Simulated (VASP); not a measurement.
# Cd (Fm-3m) in VASP: notebook, part 2 of 2

VASP 6.6.1.

## (4) Electric field gradients, PBE

This run uses another cell than the first one, of 22.77 Å³/atom.

INCAR reads:

```
SYSTEM = Cd
PREC = Accurate
ENCUT = 520
EDIFF = 1E-8
ISMEAR = -1
SIGMA = 0.03
LREAL = .FALSE.
LASPH = .TRUE.
NELM = 100
ALGO = Normal
ISIF = 2
LWAVE = .FALSE.
LCHARG = .FALSE.
GGA = PE
LEFG = .TRUE.
NBANDS = 12
```

KPOINTS reads:

```
Automatic mesh
0
G
  14 14 14
  0 0 0
```

POSCAR reads:

```
Cd
1.0
    0.0000000000      2.2495245340      2.2495245340
    2.2495245340      0.0000000000      2.2495245340
    2.2495245340      2.2495245340      0.0000000000
Cd
1
Direct
    0.0000000000      0.0000000000      0.0000000000
```

Potentials or basis: VASP PAW PBE potentials, release 64 (Cd).

Run with:

```bash
$ cat potpaw_PBE.64/Cd/POTCAR > POTCAR
$ mpirun -np 1 vasp_std > vasp.out
```

OUTCAR:

```text
SYSTEM = Cd
   PREC = Accurate
   ENCUT = 520
   EDIFF = 1E-8
   ISMEAR = -1
   LREAL = .FALSE.
   LASPH = .TRUE.
   NELM = 100
   ISIF = 2
   GGA = PE

 ion  position               nearest neighbor table
   1  0.000  0.000  0.000-

  LATTYP: Found a face centered cubic cell.
 ALAT       =     4.4990490680

  Lattice vectors:

 A1 = (   0.0000000000,   2.2495245340,   2.2495245340)
 A2 = (   2.2495245340,   0.0000000000,   2.2495245340)
 A3 = (   2.2495245340,   2.2495245340,   0.0000000000)

Analysis of symmetry for initial positions (statically):
=====================================================================
 Subroutine PRICEL returns:
 Original cell was already a primitive cell.

 Routine SETGRP: Setting up the symmetry group for a
 face centered cubic supercell.

 Subroutine GETGRP returns: Found 48 space group operations
 (whereof 48 operations were pure point group operations)
 out of a pool of 48 trial point group operations.

The static configuration has the point symmetry O_h .

Analysis of symmetry for dynamics (positions and initial velocities):
=====================================================================
 Subroutine PRICEL returns:
 Original cell was already a primitive cell.

 Routine SETGRP: Setting up the symmetry group for a
 face centered cubic supercell.

 Subroutine GETGRP returns: Found 48 space group operations
 (whereof 48 operations were pure point group operations)
 out of a pool of 48 trial point group operations.

The dynamic configuration has the point symmetry O_h .
[... 159 lines left out ...]
      7      16.2831      0.00000
      8      17.0728      0.00000
      9      17.0728      0.00000
     10      17.0728      0.00000
     11      20.3795      0.00000
     12      20.3795      0.00000
[... 331 lines left out ...]
 k-point    24 :       0.2857    0.1429    0.0000
  band No.  band energies     occupation
      1      -6.6984      2.00000
      2      -6.3795      2.00000
      3      -6.2696      2.00000
      4      -6.2490      2.00000
      5      -5.9072      2.00000
      6      -3.9140      2.00000
      7       9.3937      0.00000
      8      12.9817      0.00000
      9      14.5509      0.00000
     10      15.0120      0.00000
     11      17.9939      0.00000
     12      22.2682      0.00000

 [... further k-points ...]

------------------------ aborting loop because EDIFF is reached ----------------------------------------

  FORCE on cell =-STRESS in cart. coord.  units (eV):
  Direction    XX          YY          ZZ          XY          YZ          ZX
  --------------------------------------------------------------------------------------
  -------------------------------------------------------------------------------------
  Total        0.0345049      0.0345049      0.0345049     -0.0000000     -0.0000000      0.0000000
  in kB        2.4282244      2.4282244      2.4282244     -0.0000000     -0.0000000      0.0000000
  external PRESSURE =       2.4282244 kB  Pullay stress =       0.0000000 kB

 VOLUME and BASIS-vectors are now :
 -----------------------------------------------------------------------------
  energy-cutoff  :      520.00
  volume of cell :       22.77
      direct lattice vectors                 reciprocal lattice vectors
     0.000000000  2.249524534  2.249524534    -0.222269192  0.222269192  0.222269192
     2.249524534  0.000000000  2.249524534     0.222269192 -0.222269192  0.222269192
     2.249524534  2.249524534  0.000000000     0.222269192  0.222269192 -0.222269192

 POSITION                                       TOTAL-FORCE (eV/Angst)
 -----------------------------------------------------------------------------------
      0.00000      0.00000      0.00000         0.000000      0.000000      0.000000
 -----------------------------------------------------------------------------------
    total drift:                               -0.000000      0.000000     -0.000000

  FREE ENERGIE OF THE ION-ELECTRON SYSTEM (eV)
  ---------------------------------------------------
  free  energy   TOTEN  =        -0.7472196792 eV

  energy  without entropy=       -0.7468331446  energy(sigma->0) =       -0.74702641

 Electric field gradients (V/A^2)
---------------------------------------------------------------------
 ion       V_xx      V_yy      V_zz      V_xy      V_xz      V_yz
---------------------------------------------------------------------
   1      -0.000    -0.000     0.000    -0.000    -0.000    -0.000
---------------------------------------------------------------------

 Electric field gradients after diagonalization (V/A^2)
 (convention: |V_zz| > |V_xx| > |V_yy|)
----------------------------------------------------------------------
 ion       V_xx      V_yy      V_zz     asymmetry (V_yy - V_xx)/ V_zz
----------------------------------------------------------------------
   1       0.000     0.000    -0.001       0.000
----------------------------------------------------------------------

           NMR quadrupolar parameters

 Cq : quadrupolar parameter    Cq=e*Q*V_zz/h
 eta: asymmetry parameters     (V_yy - V_xx)/ V_zz
 Q  : nuclear electric quadrupole moment in mb (millibarn)
----------------------------------------------------------------------
 ion       Cq(MHz)       eta       Q (mb)
----------------------------------------------------------------------
   1      -0.000       0.000       1.000
----------------------------------------------------------------------
```

stdout:

```text
POSCAR found type information on POSCAR Cd
 POSCAR found :  1 types and       1 ions
 scaLAPACK will be used
 LDA part: xc-table for (Slater+PW92), standard interpolation
 POSCAR, INCAR and KPOINTS ok, starting setup
 FFT: planning ... GRIDC
 FFT: planning ... GRID_SOFT
 FFT: planning ... GRID
 WAVECAR not read
 entering main loop
ion   1
```

It took 32 s on 1 thread of AMD EPYC 7R13, shared host; peak memory 0.12 GiB.

Results:

* Free energy: -0.7472 eV
* Pressure: 0.2 GPa
* Band gap on the k mesh: zero (bands 6 and 7 overlap by 2.78 eV)
* Largest electric field gradient by atom: under 0.05 V/Å² on every atom

Levels at points of the mesh, in eV from the Fermi level:
| k point | band 3 | band 4 | band 5 | band 6 | band 7 | band 8 | band 9 | band 10 |
| --- | --- | --- | --- | --- | --- | --- | --- | --- |
| (0.00, 0.00, 0.00) | -9.00 | -8.58 | -8.58 | -8.45 | 13.78 | 14.57 | 14.57 | 14.57 |
| (0.50, 0.00, 0.00) | -8.99 | -8.24 | -8.24 | -2.12 | -1.35 | 12.20 | 12.20 | 12.90 |
| (0.50, 0.50, 0.00) | -8.26 | -8.15 | -8.15 | -0.66 | 1.26 | 6.68 | 6.68 | 10.78 |

## (5) Summary

| cell | gap on the mesh (eV) | pressure (GPa) |
| --- | --- | --- |
| a = 3.117 Å, angles 60.0°, 1 atom | none | 3.6 |
| a = 3.149 Å, angles 60.0°, 1 atom | none | 1.7 |
| a = 3.181 Å, angles 60.0°, 1 atom | none | 0.2 |

Alike in all rows: task electric field gradients; level PBE; potentials or basis VASP PAW PBE potentials, release 64 (Cd); no spin polarisation; k mesh 14 × 14 × 14; cutoff (eV) 520; smearing fermi-dirac 0.03 eV.

Caveats: the cell stands under pressure (at least some runs).

Absolute energies hang on the potentials; compare differences alone.
